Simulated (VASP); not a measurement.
# SiPb (zincblende type) (I-4m2) in VASP: single point with PBE

Aim: the single point of SiPb (zincblende type) with PBE.

Everything below comes from runs of VASP 6.6.1. Logs are shortened: lines on timing, memory, paths and dates and some standing lists are left out, and cuts for length are marked.

### 1 The cell of the first run

Symmetry: I-4m2, No. 119, tetragonal system. The conventional cell has a = 4.515 Å, b = 4.515 Å, c = 6.100 Å, α = 90.00°, β = 90.00°, γ = 90.00°. Within 3.6 Å of Pb (site symmetry -4m2) lie 4 Si at 2.72 Å. Si (site symmetry -4m2) has 4 Pb at 2.72 Å within 3.6 Å.

### 2 Single point, PBE (z stretched by -3 % at fixed volume)

Contents of INCAR:

```
SYSTEM = SiPb
PREC     = Accurate       ! precision mode
ENCUT    = 500            ! plane-wave cutoff, eV
EDIFF    = 1E-6           ! SCF threshold, eV
ISMEAR   = -1             ! smearing method
SIGMA    = 0.03           ! smearing width, eV
LREAL    = .False.        ! projectors in reciprocal space
LASPH    = .True.         ! aspherical terms in the spheres
NELM     = 120            ! most SCF steps
ALGO     = Normal         ! electronic algorithm
ISIF     = 2              ! what is computed and relaxed
LWAVE    = .False.        ! write WAVECAR
LCHARG   = .True.         ! write CHGCAR
GGA      = PE             ! functional
LELF     = .True.         ! ELF
LVHAR    = .True.       
NBANDS   = 16             ! bands
GGA_COMPAT= .False.
```

Contents of KPOINTS:

```
regular mesh
0
Gamma
  9 9 9
  0 0 0
```

Contents of POSCAR:

```
SiPb
1.0
    0.0000000000      3.1924403318      3.0498634143
    3.1924403318      0.0000000000      3.0498634143
    3.1924403318      3.1924403318      0.0000000000
Pb Si
1 1
Direct
    0.0000000000      0.0000000000      0.0000000000
    0.2500000000      0.2500000000      0.2500000000
```

Potentials or basis: VASP PAW PBE potentials, release 64 (Pb_d, Si).

Started as:

```bash
$ cat potpaw_PBE.64/Pb_d/POTCAR potpaw_PBE.64/Si/POTCAR > POTCAR
$ mpirun -np 1 vasp_std > vasp.out
```

OUTCAR:

```text
SYSTEM = SiPb
   PREC = Accurate
   ENCUT = 500
   EDIFF = 1E-6
   ISMEAR = -1
   LREAL = .False.
   LASPH = .True.
   NELM = 120
   ISIF = 2
   GGA = PE

 ion  position               nearest neighbor table
   1  0.000  0.000  0.000-   2 2.72   2 2.72   2 2.72   2 2.72
   2  0.250  0.250  0.250-   1 2.72   1 2.72   1 2.72   1 2.72

  LATTYP: Found a body centered tetragonal cell.
 ALAT       =     4.5147924143
 C/A-ratio  =     1.3510536629

  Lattice vectors:

 A1 = (   0.0000000000,  -3.1924403318,  -3.0498634143)
 A2 = (   0.0000000000,   3.1924403318,  -3.0498634143)
 A3 = (   3.1924403318,   0.0000000000,   3.0498634143)

Analysis of symmetry for initial positions (statically):
=====================================================================
 Subroutine PRICEL returns:
 Original cell was already a primitive cell.

 Routine SETGRP: Setting up the symmetry group for a
 body centered tetragonal supercell.

 Subroutine GETGRP returns: Found  8 space group operations
 (whereof  8 operations were pure point group operations)
 out of a pool of 16 trial point group operations.

The static configuration has the point symmetry D_2d.

Analysis of symmetry for dynamics (positions and initial velocities):
=====================================================================
 Subroutine PRICEL returns:
 Original cell was already a primitive cell.

 Routine SETGRP: Setting up the symmetry group for a
 body centered tetragonal supercell.

 Subroutine GETGRP returns: Found  8 space group operations
 (whereof  8 operations were pure point group operations)
 out of a pool of 16 trial point group operations.

The dynamic configuration has the point symmetry D_2d.

 Subroutine INISYM returns: Found  8 space group operations
 (whereof  8 operations are pure point group operations),
 and found     1 'primitive' translations

----------------------------------------------------------------------------------------

                                     Primitive cell

  volume of cell :      62.1664

  direct lattice vectors                    reciprocal lattice vectors
     0.000000000  3.192440332  3.049863414    -0.156619999  0.156619999  0.163941768
     3.192440332  0.000000000  3.049863414     0.156619999 -0.156619999  0.163941768
     3.192440332  3.192440332  0.000000000     0.156619999  0.156619999 -0.163941768

  length of vectors
     4.415126512  4.415126512  4.514792414     0.275565874  0.275565874  0.275565874

  position of ions in fractional coordinates (direct lattice)
     0.000000000  0.000000000  0.000000000
     0.250000000  0.250000000  0.250000000

  ion indices of the primitive-cell ions
   primitive index   ion index
                 1           1
                 2           2

----------------------------------------------------------------------------------------

 KPOINTS: regular mesh

Automatic generation of k-mesh.
 Grid dimensions read from file:
 generate k-points for:    9    9    9

 Generating k-lattice:

  Cartesian coordinates                     Fractional coordinates (reciprocal lattice)
    -0.017402222  0.017402222  0.018215752     0.111111111 -0.000000000  0.000000000
     0.017402222 -0.017402222  0.018215752    -0.000000000  0.111111111  0.000000000
     0.017402222  0.017402222 -0.018215752     0.000000000  0.000000000  0.111111111

  Length of vectors
     0.030618430  0.030618430  0.030618430

  Shift w.r.t. Gamma in fractional coordinates (k-lattice)
     0.000000000  0.000000000  0.000000000

 Subroutine IBZKPT returns following result:
 ===========================================

 Found     75 irreducible k-points:

 Following reciprocal coordinates:
            Coordinates               Weight
  0.000000  0.000000  0.000000      1.000000
  0.111111 -0.000000  0.000000      8.000000
  0.222222  0.000000  0.000000      8.000000
  0.333333  0.000000  0.000000      8.000000
  0.444444  0.000000  0.000000      8.000000
  0.111111  0.111111  0.000000      2.000000
[... 16 lines left out ...]
 -0.333333  0.333333  0.000000      4.000000
  0.444444  0.444444  0.000000      2.000000
 [... further k-points ...]
   k-points           NKPTS =     75   k-points in BZ     NKDIM =     75   number of bands    NBANDS=     16
   number of dos      NEDOS =    301   number of ions     NIONS =      2
   total plane-waves  NPLWV =  36864
   dimension x,y,z NGX =    32 NGY =   32 NGZ =   36
   dimension x,y,z NGXF=    64 NGYF=   64 NGZF=   72
   ions per type =               1   1
   NGX,Y,Z   is equivalent  to a cutoff of  12.05, 12.05, 13.26 a.u.
   NGXF,Y,Z  is equivalent  to a cutoff of  24.10, 24.10, 26.51 a.u.
 SYSTEM =  SiPb
   PREC   = accura    normal or accurate (medium, high low for compatibility)
   ISTART =      0    job   : 0-new  1-cont  2-samecut
   ICHARG =      2    charge: 1-file 2-atom 10-const
   ISPIN  =      1    spin polarized calculation?
   LNONCOLLINEAR =      F non collinear calculations
   LSORBIT =      F    spin-orbit coupling
   LASPH  =      T    aspherical Exc in radial PAW
   ENCUT  =  500.0 eV  36.75 Ry    6.06 a.u.   8.05  8.05  8.23*2*pi/ulx,y,z
   NELM   =    120;   NELMIN=  2; NELMDL= -5     # of ELM steps
   EDIFF  = 0.1E-05   stopping-criterion for ELM
   LREAL  =      F    real-space projection
   EDIFFG = 0.1E-04   stopping-criterion for IOM
   NSW    =      0    number of steps for IOM
   IBRION =     -1    ionic relax: 0-MD 1-quasi-New 2-CG
   NFREE  =      0    steps in history (QN), initial steepest desc. (CG)
   ISIF   =      2    stress and relaxation
   ISYM   =      2    0-nonsym 1-usesym 2-fastsym
   POTIM  = 0.5000    time-step for ionic-motion
   TEBEG  =    0.0;   TEEND  =   0.0 temperature during run
   PSTRESS=    0.0 pullay stress
   NELECT =      18.0000    total number of electrons
   NUPDOWN=      -1.0000    fix difference up-down
   EMIN   =  10.00;   EMAX   =-10.00  energy-range for DOS
   EFERMI =   0.00;   METHOD = LEGACY
   ISMEAR =    -1;   SIGMA  =   0.03  broadening in eV -4-tet -1-fermi 0-gaus
   EFERMI_NEDOS =   21; number of points for ismear=-14 and -15
   IALGO  =     38    algorithm
   IMIX   =      4    mixing-type and parameters
     AMIX     =   0.40;   BMIX     =  1.00
     AMIX_MAG =   1.60;   BMIX_MAG =  1.00
  volume/ion in A,a.u.               =      31.08       209.76
  Fermi-wavevector in a.u.,A,eV,Ry     =   1.083046  2.046661 15.959487  1.172989
  Thomas-Fermi vector in A             =   2.219103
   LORBIT       =      0    0 simple, 1 ext, 2 COOP (PROOUT), +10 PAW based schemes
   GGA     = PE    functional components
   LHFCALC =     F    Hartree Fock is set to
   AEXX    =    0.0000 exact exchange contribution
   IVDW    =     0    specifies the selected vdW correction
   LEPSILON=     F    determine dielectric tensor
   LRPA    =     F    only Hartree local field effects (RPA)
 non-spin polarized calculation
  energy-cutoff  :      500.00
  volume of cell :       62.17
 maximum number of plane-waves:      1600
   NGX = 17   NGY = 17   NGZ = 17

 number of electron      18.0000002 magnetization

 Free energy of the ion-electron system (eV)
  ---------------------------------------------------
  ext. energy  EPLUGINS =         0.00000000
  ---------------------------------------------------
  free energy    TOTEN  =        -8.07341013 eV

  energy without entropy =       -8.07242637  energy(sigma->0) =       -8.07291825

 E-fermi :   4.6169     XC(G=0):  -8.7282

 val. band max:        4.5626341330   @ k =   0.3333   0.0000   0.0000
 cond. band min:       4.6331647668   @ k =  -0.1111   0.0000   0.1111
 fundamental gap:      0.0705306339
 Fermi energy:         4.6168857186

 k-point     1 :       0.0000    0.0000    0.0000
  band No.  band energies     occupation
      1     -12.1680      2.00000
      2     -12.1680      2.00000
      3     -12.1595      2.00000
      4     -12.0853      2.00000
      5     -12.0825      2.00000
      6      -6.5407      2.00000
[... 8 lines left out ...]
     15      12.4149      0.00000
     16      12.9900      0.00000

 k-point     2 :       0.1111   -0.0000    0.0000
  band No.  band energies     occupation
      1     -12.1680      2.00000
      2     -12.1649      2.00000
      3     -12.1581      2.00000
      4     -12.0855      2.00000
      5     -12.0820      2.00000
      6      -6.4194      2.00000
[... 8 lines left out ...]
     15      11.9522      0.00000
     16      12.3703      0.00000

 k-point     3 :       0.2222    0.0000    0.0000
  band No.  band energies     occupation
      1     -12.1703      2.00000
      2     -12.1580      2.00000
      3     -12.1528      2.00000
      4     -12.0854      2.00000
      5     -12.0800      2.00000
      6      -6.0674      2.00000
[... 8 lines left out ...]
     15      11.7339      0.00000
     16      12.0665      0.00000

 k-point     4 :       0.3333    0.0000    0.0000
  band No.  band energies     occupation
      1     -12.1743      2.00000
      2     -12.1517      2.00000
      3     -12.1469      2.00000
      4     -12.0841      2.00000
      5     -12.0760      2.00000
      6      -5.5401      2.00000
[... 8 lines left out ...]
     15      12.2911      0.00000
     16      12.3154      0.00000
[... 324 lines left out ...]
 k-point    22 :      -0.4444    0.3333    0.0000
  band No.  band energies     occupation
      1     -12.1929      2.00000
      2     -12.1269      2.00000
      3     -12.1228      2.00000
      4     -12.1011      2.00000
      5     -12.0660      2.00000
      6      -4.1362      2.00000
[... 8 lines left out ...]
     15      13.2032      0.00000
     16      15.2096      0.00000

 k-point    23 :      -0.3333    0.3333    0.0000
  band No.  band energies     occupation
      1     -12.1841      2.00000
      2     -12.1339      2.00000
      3     -12.1280      2.00000
      4     -12.0943      2.00000
      5     -12.0715      2.00000
      6      -4.3004      2.00000
[... 8 lines left out ...]
     15      12.2056      0.00000
     16      16.0233      0.00000

 k-point    24 :       0.4444    0.4444    0.0000
  band No.  band energies     occupation
      1     -12.2053      2.00000
      2     -12.1169      2.00000
      3     -12.1169      2.00000
      4     -12.1087      2.00000
      5     -12.0608      2.00000
      6      -4.1133      2.00000
[... 8 lines left out ...]
     15      13.7231      0.00000
     16      15.2482      0.00000

 [... further k-points ...]

------------------------ aborting loop because EDIFF is reached ----------------------------------------

  FORCE on cell =-STRESS in cart. coord.  units (eV):
  Direction    XX          YY          ZZ          XY          YZ          ZX
  --------------------------------------------------------------------------------------
  -------------------------------------------------------------------------------------
  Total       -0.1911025     -0.1911025      0.3164229      0.0000000     -0.0000000      0.0000000
  in kB       -4.9251676     -4.9251676      8.1549717      0.0000000     -0.0000000      0.0000000
  external PRESSURE =      -0.5651212 kB  Pullay stress =       0.0000000 kB

 VOLUME and BASIS-vectors are now :
 -----------------------------------------------------------------------------
  energy-cutoff  :      500.00
  volume of cell :       62.17
      direct lattice vectors                 reciprocal lattice vectors
     0.000000000  3.192440332  3.049863414    -0.156619999  0.156619999  0.163941768
     3.192440332  0.000000000  3.049863414     0.156619999 -0.156619999  0.163941768
     3.192440332  3.192440332  0.000000000     0.156619999  0.156619999 -0.163941768

 POSITION                                       TOTAL-FORCE (eV/Angst)
 -----------------------------------------------------------------------------------
      0.00000      0.00000      0.00000         0.000000      0.000000      0.000000
      1.59622      1.59622      1.52493        -0.000000     -0.000000     -0.000000
 -----------------------------------------------------------------------------------
    total drift:                               -0.000001     -0.000001      0.000001

  FREE ENERGIE OF THE ION-ELECTRON SYSTEM (eV)
  ---------------------------------------------------
  free  energy   TOTEN  =        -8.0734101344 eV

  energy  without entropy=       -8.0724263724  energy(sigma->0) =       -8.07291825
```

It took 44 s on 1 thread of Intel Xeon 8481C, shared host; peak memory 0.23 GiB.

Results:

```yaml
Free_energy: -8.0734 eV
Pressure: -0.1 GPa
Band_gap_on_the_k_mesh: zero (bands 9 and 10 overlap by 0.35 eV)
```

Stress tensor (GPa, compression positive):
```
-0.49  0.00  0.00
 0.00 -0.49  0.00
 0.00  0.00  0.82
```

Caveat: spin-orbit coupling is left out, which moves the levels of the heavy elements.

The gap in the log of VASP goes by the Fermi energy; the results here count the filled bands.